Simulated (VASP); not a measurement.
Crystal: Be2N.

```xyz
3
Lattice="2.8934 0.0000 0.0000 0.0000 2.8934 0.0000 0.0000 0.0000 3.6458" Properties=species:S:1:pos:R:3 pbc="T T T"
Be    0.0000    0.0000    1.0189
Be    0.0000    0.0000    2.6269
N     0.0000    0.0000    0.0000
```

The cell was generated, and may not be a known phase.

* Program: VASP 6.6.1
* Task: relaxation of cell and atoms
* Functional: PBE
* Potentials or basis: VASP PAW PBE potentials, release 64 (Be, N)
* Cutoff: 600 eV
* k mesh: 6 × 6 × 6
* Occupations: gaussian, width 0.1 eV
* Spin: no spin polarisation

At the start: pressure 193.0 GPa; volume 10.17 Å³/atom.

**Question.** How do energy, volume and symmetry change on relaxing?

**Answer.** Over 27 steps the energy falls by 5651.8 meV/atom and the volume is 10.78 Å³/atom (+6.0 %); space group P4/mmm (No. 123, to 0.1 Å) before and after.

Step by step:
```tsv
step	energy change (eV)	largest force (eV/Å)	pressure (GPa)	volume (Å³)
1	0.0000	43.4514	193.02	30.52
2	-7.2782	1.3806	-19.18	84.58
3	-8.0878	2.1461	-21.55	79.75
4	-8.8785	1.8184	-23.22	75.36
5	-14.1572	2.0939	-25.90	52.95
6	-14.0352	12.1691	-2.76	41.74
7	-15.3469	1.9814	-23.08	49.15
8	-15.8724	3.2924	-18.09	45.45
9	-15.7715	4.7560	-14.37	44.11
10	-15.8493	4.0114	-16.11	44.68
11	-15.8182	4.3550	-15.28	44.40
12	-15.9309	5.6071	24.47	37.16
13	-16.7274	1.1437	-1.44	40.18
14	-16.7319	0.8790	-0.31	39.99
15	-16.7322	0.7457	0.27	39.90
16	-16.8378	0.4005	-2.30	39.46
17	-16.8410	0.6025	-2.69	39.36
18	-16.8756	0.1237	-5.45	38.22
19	-16.8761	0.1816	-5.73	38.11
20	-16.9036	0.1073	-4.68	37.05
21	-16.9469	0.0469	-0.68	34.17
22	-16.9495	0.1348	0.41	33.45
23	-16.9500	0.1869	0.98	33.08
24	-16.9550	0.0062	0.21	32.53
25	-16.9553	0.0524	0.04	32.38
26	-16.9553	0.0578	0.03	32.36
27	-16.9555	0.0289	0.01	32.35
```

Final structure:
```yaml
crystal:
  lattice:
    - [2.53570, 0.00000, 0.00000]
    - [0.00000, 2.53570, 0.00000]
    - [0.00000, 0.00000, 5.03197]
  atoms:
    - { symbol: Be, position: [0.00000, 0.00000, 0.70085] }
    - { symbol: Be, position: [0.00000, 0.00000, 0.29915] }
    - { symbol: N, position: [0.00000, 0.00000, 0.00000] }
```

Caveat: the k points lie up to 0.41 Å⁻¹ apart in the final cell, too coarse for converged energies and pressures of a metal; a cell axis changed by over 15 % at a fixed basis, so the end point is rough.

Cost: the PBE cell relaxation behind this (3 atoms in its input) took 3.1 min on one MPI rank of Intel Xeon 8481C. Command: `mpirun -np 1 vasp_std > vasp.out`. The host was shared, so the time is rough.
